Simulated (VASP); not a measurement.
# TiSn23O48 in VASP: single point with PBEsol

Aim: the single point of TiSn23O48 with PBEsol.

Everything below comes from runs of VASP 6.6.1. Logs are shortened: lines on timing, memory, paths and dates and some standing lists are left out, and cuts for length are marked.

**1. The cell of the first run**

The typed cell holds 72 atoms: a = 9.524 Å, b = 9.523 Å, c = 9.607 Å, α = 90.00°, β = 90.00°, γ = 90.00°.

**2. Single point, PBEsol**

File INCAR:

```
ALGO = Normal
EDIFF = 1E-6
ENCUT = 600
GGA = PS
GGA_COMPAT = F
ISIF = 2
ISMEAR = -1
ISYM = 0
LASPH = T
LCHARG = T
LELF = T
LREAL = Auto
LVHAR = T
LWAVE = F
NBANDS = 353
NCORE = 4
NELM = 120
PREC = Accurate
SIGMA = 0.05
```

File KPOINTS:

```
Automatic mesh
0
Gamma
  1 1 1
  0.25 0.25 0.25
```

File POSCAR:

```
TiSn23O48
1.0
    9.5239393936      0.0000000000      0.0000000000
    0.0000000000      9.5230952074      0.0000000000
    0.0000000000      0.0000000000      9.6066605058
Sn Ti O
23 1 48
Direct
    0.9992390000      0.9990590000      0.0002340000
    0.9983860000      0.9981960000      0.3344230000
    0.9983730000      0.9981810000      0.6660530000
    0.9999920000      0.4994350000      0.0002320000
    0.9979870000      0.5014460000      0.3349390000
    0.9979920000      0.5014530000      0.6655250000
    0.4996270000      0.9997940000      0.0002330000
    0.5016310000      0.9977950000      0.3349390000
    0.5016350000      0.9978030000      0.6655270000
    0.5003820000      0.5001920000      0.0002320000
    0.5012390000      0.5010540000      0.3344100000
    0.5012230000      0.5010400000      0.6660490000
    0.2498070000      0.2496160000      0.1674390000
    0.2498090000      0.2496210000      0.5002340000
    0.2498100000      0.2496210000      0.8330280000
    0.2498150000      0.7496190000      0.1671380000
    0.2498150000      0.7496250000      0.5002330000
    0.2497980000      0.7496210000      0.8333300000
    0.7498060000      0.2496290000      0.1671400000
    0.7498100000      0.2496290000      0.5002340000
    0.7498090000      0.2496110000      0.8333280000
    0.7498190000      0.7496260000      0.1694620000
    0.7498080000      0.7496160000      0.8310080000
    0.7497940000      0.7496120000      0.5002360000
    0.1525660000      0.1525520000      0.0002270000
    0.1523810000      0.1523580000      0.3336420000
    0.1523610000      0.1523350000      0.6668270000
    0.1532340000      0.6523480000      0.0002370000
    0.1516730000      0.6537510000      0.3337280000
    0.1516840000      0.6537730000      0.6667330000
    0.6523650000      0.1532150000      0.0002360000
    0.6537710000      0.1516410000      0.3337320000
    0.6537910000      0.1516540000      0.6667300000
    0.6532820000      0.6532680000      0.0001940000
    0.6555150000      0.6554740000      0.3427110000
    0.6555000000      0.6554570000      0.6579050000
    0.3470470000      0.3466940000      0.0002410000
    0.3472530000      0.3468990000      0.3336390000
    0.3472310000      0.3468790000      0.6668280000
    0.3463730000      0.8468940000      0.0002320000
    0.3479340000      0.8454810000      0.3337350000
    0.3479570000      0.8454910000      0.6667390000
    0.8472570000      0.3460130000      0.0002320000
    0.8458290000      0.3475930000      0.3337390000
    0.8458410000      0.3476150000      0.6667350000
    0.8463400000      0.8459840000      0.0002720000
    0.8441150000      0.8437790000      0.3425460000
    0.8441000000      0.8437610000      0.6577720000
    0.0961050000      0.4035050000      0.1678600000
    0.0958850000      0.4036870000      0.5002340000
    0.0960920000      0.4034930000      0.8326030000
    0.0953160000      0.9015350000      0.1674810000
    0.0987470000      0.9040890000      0.5002310000
    0.0952460000      0.9014580000      0.8329890000
    0.5981540000      0.4043680000      0.1674800000
    0.5954880000      0.4008320000      0.5002350000
    0.5980790000      0.4042980000      0.8329840000
    0.5975500000      0.9019750000      0.1672790000
    0.6015330000      0.8980080000      0.5002340000
    0.5975860000      0.9020130000      0.8331870000
    0.4035280000      0.0957480000      0.1678580000
    0.4037320000      0.0955530000      0.5002330000
    0.4035140000      0.0957370000      0.8326090000
    0.4043750000      0.5977900000      0.1674800000
    0.4008630000      0.5951450000      0.5002360000
    0.4043030000      0.5977120000      0.8329850000
    0.9015460000      0.0949510000      0.1674850000
    0.9041150000      0.0984000000      0.5002330000
    0.9014710000      0.0948810000      0.8329840000
    0.9020160000      0.5972100000      0.1672750000
    0.8981230000      0.6012720000      0.5002320000
    0.9020540000      0.5972480000      0.8331910000
```

Potentials or basis: VASP PAW PBE potentials, release 64 (Sn_d, Ti_sv, O).

Launch:

```sh
> cat potpaw_PBE.64/Sn_d/POTCAR potpaw_PBE.64/Ti_sv/POTCAR potpaw_PBE.64/O/POTCAR > POTCAR
> mpirun -np 4 vasp_std > vasp.out
```

OUTCAR:

```text
EDIFF = 1E-6
   ENCUT = 600
   GGA = PS
   ISIF = 2
   ISMEAR = -1
   ISYM = 0
   LASPH = T
   LREAL = Auto
   NELM = 120
   PREC = Accurate

 ion  position               nearest neighbor table
   1  0.999  0.999  0.000-  46 2.06  25 2.07  67 2.07  69 2.07  52 2.07  54 2.07   3 3.21   2 3.21
                            21 3.73  18 3.73  19 3.73  16 3.73  22 3.73  23 3.73  13 3.74  15 3.74
   2  0.998  0.998  0.334-  68 2.06  53 2.06  67 2.07  52 2.07  26 2.08  47 2.08   3 3.19   1 3.21
                            22 3.70  17 3.72  20 3.72  16 3.73  19 3.73  14 3.74  13 3.75
   3  0.998  0.998  0.666-  68 2.06  53 2.06  69 2.07  54 2.07  27 2.08  48 2.08   2 3.19   1 3.21
                            23 3.70  17 3.72  20 3.72  18 3.73  21 3.73  14 3.74  15 3.75
   4  1.000  0.499  0.000-  28 2.06  43 2.06  49 2.07  51 2.07  72 2.08  70 2.08   5 3.22   6 3.22
                            15 3.73  13 3.73  18 3.73  19 3.73  21 3.73  16 3.73  23 3.74  22 3.74
   5  0.998  0.501  0.335-  29 2.06  44 2.06  50 2.06  70 2.06  49 2.08  71 2.08   6 3.18   4 3.22
                            22 3.70  20 3.72  17 3.72  19 3.73  16 3.73  14 3.74  13 3.75
   6  0.998  0.501  0.666-  45 2.06  30 2.06  50 2.06  72 2.06  51 2.08  71 2.08   5 3.18   4 3.22
                            23 3.70  17 3.72  20 3.72  18 3.73  21 3.73  14 3.74  15 3.75
   7  0.500  1.000  0.000-  40 2.06  31 2.06  61 2.07  63 2.07  60 2.08  58 2.08   9 3.22   8 3.22
                            13 3.73  15 3.73  16 3.73  21 3.73  18 3.73  19 3.73  23 3.74  22 3.74
   8  0.502  0.998  0.335-  32 2.06  41 2.06  62 2.06  58 2.06  61 2.08  59 2.08   9 3.18   7 3.22
                            22 3.70  17 3.72  20 3.72  16 3.73  19 3.73  14 3.74  13 3.75
   9  0.502  0.998  0.666-  42 2.06  33 2.06  62 2.06  60 2.06  63 2.08  59 2.08   8 3.18   7 3.22
                            23 3.70  17 3.72  20 3.72  21 3.73  18 3.73  14 3.74  15 3.75
  10  0.500  0.500  0.000-  34 2.06  37 2.07  57 2.07  66 2.07  55 2.07  64 2.07  11 3.21  12 3.21
                            19 3.73  16 3.73  21 3.73  18 3.73  23 3.73  22 3.73  15 3.74  13 3.74
  11  0.501  0.501  0.334-  56 2.06  65 2.06  64 2.07  55 2.07  38 2.08  35 2.08  12 3.19  10 3.21
                            22 3.70  17 3.72  20 3.72  16 3.73  19 3.73  14 3.74  13 3.75
[... 72 lines left out ...]
  71  0.898  0.601  0.500-  24 2.00   6 2.08   5 2.08
  72  0.902  0.597  0.833-  23 2.05   6 2.06   4 2.08

IMPORTANT INFORMATION: All symmetrisations will be switched off!
NOSYMM: (Re-)initialisation of all symmetry stuff for point group C_1.

----------------------------------------------------------------------------------------

                                     Primitive cell

  volume of cell :     871.2990

  direct lattice vectors                    reciprocal lattice vectors
     9.523939394  0.000000000  0.000000000     0.104998568  0.000000000  0.000000000
     0.000000000  9.523095207  0.000000000     0.000000000  0.105007876  0.000000000
     0.000000000  0.000000000  9.606660506     0.000000000  0.000000000  0.104094446

  length of vectors
     9.523939394  9.523095207  9.606660506     0.104998568  0.105007876  0.104094446

  position of ions in fractional coordinates (direct lattice)
     0.999239000  0.999059000  0.000234000
     0.998386000  0.998196000  0.334423000
     0.998373000  0.998181000  0.666053000
     0.999992000  0.499435000  0.000232000
     0.997987000  0.501446000  0.334939000
     0.997992000  0.501453000  0.665525000
[... 64 lines left out ...]
     0.898123000  0.601272000  0.500232000
     0.902054000  0.597248000  0.833191000

  ion indices of the primitive-cell ions
   primitive index   ion index
                 1           1
                 2           2
                 3           3
                 4           4
                 5           5
                 6           6
[... 64 lines left out ...]
                71          71
                72          72

----------------------------------------------------------------------------------------

 KPOINTS: Automatic mesh

Automatic generation of k-mesh.
 Grid dimensions read from file:
 generate k-points for:    1    1    1

 Generating k-lattice:

  Cartesian coordinates                     Fractional coordinates (reciprocal lattice)
     0.104998568  0.000000000  0.000000000     1.000000000  0.000000000  0.000000000
     0.000000000  0.105007876  0.000000000     0.000000000  1.000000000  0.000000000
     0.000000000  0.000000000  0.104094446     0.000000000  0.000000000  1.000000000

  Length of vectors
     0.104998568  0.105007876  0.104094446

  Shift w.r.t. Gamma in fractional coordinates (k-lattice)
     0.250000000  0.250000000  0.250000000

 Subroutine IBZKPT returns following result:
 ===========================================

 Found      4 irreducible k-points:

 Following reciprocal coordinates:
            Coordinates               Weight
  0.250000  0.250000  0.250000      2.000000
 -0.250000  0.250000 -0.250000      2.000000
  0.250000 -0.250000 -0.250000      2.000000
 -0.250000 -0.250000  0.250000      2.000000
   k-points           NKPTS =      4   k-points in BZ     NKDIM =      4   number of bands    NBANDS=    353
   number of dos      NEDOS =    301   number of ions     NIONS =     72
   total plane-waves  NPLWV = 512000
   dimension x,y,z NGX =    80 NGY =   80 NGZ =   80
   dimension x,y,z NGXF=   160 NGYF=  160 NGZF=  160
   ions per type =              23   1  48
   NGX,Y,Z   is equivalent  to a cutoff of  13.96, 13.97, 13.84 a.u.
   NGXF,Y,Z  is equivalent  to a cutoff of  27.93, 27.93, 27.69 a.u.
 SYSTEM =  unknown system
   PREC   = accura    normal or accurate (medium, high low for compatibility)
   ISTART =      0    job   : 0-new  1-cont  2-samecut
   ICHARG =      2    charge: 1-file 2-atom 10-const
   ISPIN  =      1    spin polarized calculation?
   LNONCOLLINEAR =      F non collinear calculations
   LSORBIT =      F    spin-orbit coupling
   LASPH  =      T    aspherical Exc in radial PAW
   ENCUT  =  600.0 eV  44.10 Ry    6.64 a.u.  19.02 19.02 19.19*2*pi/ulx,y,z
   NELM   =    120;   NELMIN=  2; NELMDL= -5     # of ELM steps
   EDIFF  = 0.1E-05   stopping-criterion for ELM
   LREAL  =      T    real-space projection
   EDIFFG = 0.1E-04   stopping-criterion for IOM
   NSW    =      0    number of steps for IOM
   IBRION =     -1    ionic relax: 0-MD 1-quasi-New 2-CG
   NFREE  =      0    steps in history (QN), initial steepest desc. (CG)
   ISIF   =      2    stress and relaxation
   ISYM   =      0    0-nonsym 1-usesym 2-fastsym
   POTIM  = 0.5000    time-step for ionic-motion
   TEBEG  =    0.0;   TEEND  =   0.0 temperature during run
   PSTRESS=    0.0 pullay stress
   NELECT =     622.0000    total number of electrons
   NUPDOWN=      -1.0000    fix difference up-down
   EMIN   =  10.00;   EMAX   =-10.00  energy-range for DOS
   EFERMI =   0.00;   METHOD = LEGACY
   ISMEAR =    -1;   SIGMA  =   0.05  broadening in eV -4-tet -1-fermi 0-gaus
   EFERMI_NEDOS =   21; number of points for ismear=-14 and -15
   IALGO  =     38    algorithm
   IMIX   =      4    mixing-type and parameters
     AMIX     =   0.40;   BMIX     =  1.00
     AMIX_MAG =   1.60;   BMIX_MAG =  1.00
  volume/ion in A,a.u.               =      12.10        81.66
  Fermi-wavevector in a.u.,A,eV,Ry     =   1.463129  2.764913 29.126616  2.140746
  Thomas-Fermi vector in A             =   2.579260
   LORBIT       =      0    0 simple, 1 ext, 2 COOP (PROOUT), +10 PAW based schemes
   GGA     = PS    functional components
   LHFCALC =     F    Hartree Fock is set to
   AEXX    =    0.0000 exact exchange contribution
   IVDW    =     0    specifies the selected vdW correction
   LEPSILON=     F    determine dielectric tensor
   LRPA    =     F    only Hartree local field effects (RPA)
 non-spin polarized calculation
  energy-cutoff  :      600.00
  volume of cell :      871.30
 maximum number of plane-waves:     29070
 NGX is ok and might be reduce to    80

 number of electron     622.0000012 magnetization

 Free energy of the ion-electron system (eV)
  ---------------------------------------------------
  ext. energy  EPLUGINS =         0.00000000
  ---------------------------------------------------
  free energy    TOTEN  =      -484.15461872 eV

  energy without entropy =     -484.15461872  energy(sigma->0) =     -484.15461872

 E-fermi :   6.7275     XC(G=0): -11.4361

 val. band max:        5.5817207741   @ k =  -0.2500  -0.2500   0.2500
 cond. band min:       7.8918908019   @ k =  -0.2500  -0.2500   0.2500
 fundamental gap:      2.3101700278
 Fermi energy:         6.7274594752

 k-point     1 :       0.2500    0.2500    0.2500
  band No.  band energies     occupation
      1     -50.8632      2.00000
      2     -27.2757      2.00000
      3     -27.2175      2.00000
      4     -27.1058      2.00000
      5     -15.2031      2.00000
      6     -15.1887      2.00000
[... 1293 lines left out ...]
    322      10.4077      0.00000
    323      10.4745      0.00000
 [bands above 323 left out]

------------------------ aborting loop because EDIFF is reached ----------------------------------------

  FORCE on cell =-STRESS in cart. coord.  units (eV):
  Direction    XX          YY          ZZ          XY          YZ          ZX
  --------------------------------------------------------------------------------------
  -------------------------------------------------------------------------------------
  Total        1.8657150      1.9649775      3.4746719      0.2862369      0.0127078      0.0094461
  in kB        3.4307471      3.6132746      6.3893575      0.5263431      0.0233676      0.0173698
  external PRESSURE =       4.4777931 kB  Pullay stress =       0.0000000 kB

 VOLUME and BASIS-vectors are now :
 -----------------------------------------------------------------------------
  energy-cutoff  :      600.00
  volume of cell :      871.30
      direct lattice vectors                 reciprocal lattice vectors
     9.523939394  0.000000000  0.000000000     0.104998568  0.000000000  0.000000000
     0.000000000  9.523095207  0.000000000     0.000000000  0.105007876  0.000000000
     0.000000000  0.000000000  9.606660506     0.000000000  0.000000000  0.104094446

 POSITION                                       TOTAL-FORCE (eV/Angst)
 -----------------------------------------------------------------------------------
      9.51669      9.51413      0.00225        -0.009030     -0.010269      0.004451
      9.50857      9.50592      3.21269         0.001818     -0.000709      0.006072
      9.50844      9.50577      6.39855         0.005720     -0.000586     -0.009098
      9.52386      4.75617      0.00223         0.002554     -0.006468     -0.000590
      9.50477      4.77532      3.21765         0.004426     -0.008781     -0.013406
      9.50482      4.77538      6.39347        -0.000353     -0.006359      0.015887
[... 64 lines left out ...]
      8.55367      5.72597      4.80556        -0.015042      0.014329      0.000738
      8.59111      5.68765      8.00418        -0.011892      0.015206      0.002841
 -----------------------------------------------------------------------------------
    total drift:                               -0.052429     -0.066446      0.013080

  FREE ENERGIE OF THE ION-ELECTRON SYSTEM (eV)
  ---------------------------------------------------
  free  energy   TOTEN  =      -484.1546187158 eV

  energy  without entropy=     -484.1546187154  energy(sigma->0) =     -484.15461872
```

Run time: 14 min. Hardware: 4 MPI ranks of AMD EPYC 7R13 (Zen 3), shared host; peak memory 0.49 GiB.

Results:

```yaml
Free_energy: -484.1546 eV
Pressure: 0.4 GPa
Largest_force: 0.031 eV/Å
Band_gap_on_the_k_mesh: 2.31 eV
```

Forces in eV/Å, atoms in the order of the input:
```
Sn  -0.009 -0.010  0.004
Sn   0.002 -0.001  0.006
Sn   0.006 -0.001 -0.009
Sn   0.003 -0.006 -0.001
Sn   0.004 -0.009 -0.013
Sn   0.000 -0.006  0.016
Sn  -0.002 -0.002  0.000
Sn  -0.005  0.000 -0.015
Sn  -0.008  0.001  0.019
Sn   0.001  0.001 -0.001
Sn  -0.005 -0.003  0.004
Sn  -0.004 -0.003 -0.005
Sn  -0.003 -0.001  0.014
Sn  -0.003 -0.004  0.000
Sn  -0.003 -0.001 -0.013
Sn  -0.005  0.000  0.003
Sn  -0.004 -0.003  0.001
Sn   0.003  0.003 -0.002
Sn  -0.001 -0.004  0.003
Sn  -0.003 -0.005  0.000
Sn   0.000  0.006 -0.002
Sn  -0.008 -0.003 -0.005
Sn   0.000  0.001  0.000
Ti   0.002  0.001 -0.001
O   -0.005 -0.006  0.000
O   -0.018 -0.019 -0.011
O   -0.016 -0.018  0.011
O   -0.006 -0.005  0.001
O   -0.007 -0.007  0.002
O   -0.009 -0.010 -0.002
O   -0.003 -0.007  0.002
O   -0.006 -0.008  0.001
O   -0.008 -0.010 -0.002
O   -0.003 -0.004  0.005
O   -0.004 -0.006 -0.009
O   -0.001 -0.003 -0.006
O    0.007  0.009  0.001
O    0.020  0.020 -0.013
O    0.021  0.021  0.010
O    0.009  0.008 -0.001
O    0.012  0.011  0.001
O    0.008  0.008 -0.002
O    0.006  0.010  0.000
O    0.009  0.013  0.001
O    0.007  0.010 -0.001
O    0.004  0.007 -0.005
O    0.002  0.005  0.005
O    0.004  0.006  0.008
O    0.013 -0.013  0.001
O    0.011 -0.009  0.000
O    0.013 -0.012  0.000
O    0.012 -0.016 -0.001
O    0.016 -0.016  0.000
O    0.011 -0.012  0.000
O    0.013 -0.012  0.000
O    0.018 -0.015  0.000
O    0.017 -0.013  0.000
O    0.014 -0.012 -0.002
O    0.017 -0.013  0.000
O    0.015 -0.013  0.003
O   -0.011  0.014  0.000
O   -0.009  0.011 -0.001
O   -0.010  0.014  0.000
O   -0.010  0.015 -0.001
O   -0.014  0.019  0.000
O   -0.011  0.018  0.001
O   -0.016  0.015 -0.001
O   -0.016  0.017  0.000
O   -0.012  0.013  0.001
O   -0.012  0.015 -0.003
O   -0.015  0.014  0.001
O   -0.012  0.015  0.003
```

Caveat: the PAW data sets were made with another functional, which shifts forces and pressure a little; spin-orbit coupling is left out, which moves the levels of the heavy elements; a shifted mesh leaves out Γ, where band edges can lie.
